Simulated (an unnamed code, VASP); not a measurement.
## TaN: VASP beside the unnamed code

```
Ta N
1.0
     2.93800    0.02203    0.00000
    -1.44992    2.53336    0.00000
     0.00000    0.00000    2.88300
Ta N
1 1
Direct
  0.33333 0.66667 0.50000
  0.00000 0.00000 0.00000
```

Change from the starting cell: strain +0.0150 x Voigt [0, 0, 0, 0, 0, 1], atoms carried along.

Alike in both runs: task single point; functional r2SCAN; k mesh 18 × 18 × 16; occupations gaussian, width 0.15 eV; no spin polarisation.

```csv
,VASP,unnamed code
version,VASP 6.6.1,unnamed code
potentials or method,"VASP PAW PBE potentials, release 64 (Ta_pv, N)","scalar-relativistic, plane waves, PAW"
plane-wave cutoff (eV),520,500
valence electrons in the cell,16,18
```

VASP gave:

| Property | Result |
| --- | --- |
| gap on the k mesh at the Fermi level (eV) | none |
| pressure (GPa) | 1.4 |
| traceless stress, the component that is largest in VASP (GPa) | -3.51 |
| rms of the force components (eV/Å) | 0.012 |

What did the unnamed code give for the same quantities?

gap on the k mesh at the Fermi level (eV): none; pressure (GPa): -0.2; traceless stress, the component that is largest in VASP (GPa): -3.51; rms of the force components (eV/Å): 0.011.

VASP's potentials were made for PBE, not for r2SCAN. Atom by atom the forces differ by 0.001 eV/Å (rms over components). A gap of «none» marks a metal or a gap that the smearing closes. VASP's potentials hold 16 valence electrons a cell and the unnamed code's 18, so a difference there can come from the potentials and not from the codes.

Spin-orbit coupling is off throughout.

Cost of the runs:

- unnamed code: 35 s of wall time on 1 thread of an Intel Xeon 6975P-C (Granite Rapids), started by `dft run input.yaml --threads 1 --pin off --max-ram 2560MiB --backend cpu --events-out ev --progress --plain --runs-dir out`.

Each time is that of a single run on a shared host, so it is rough. A run may also have computed things that aren't shown. The unnamed code was a development build.
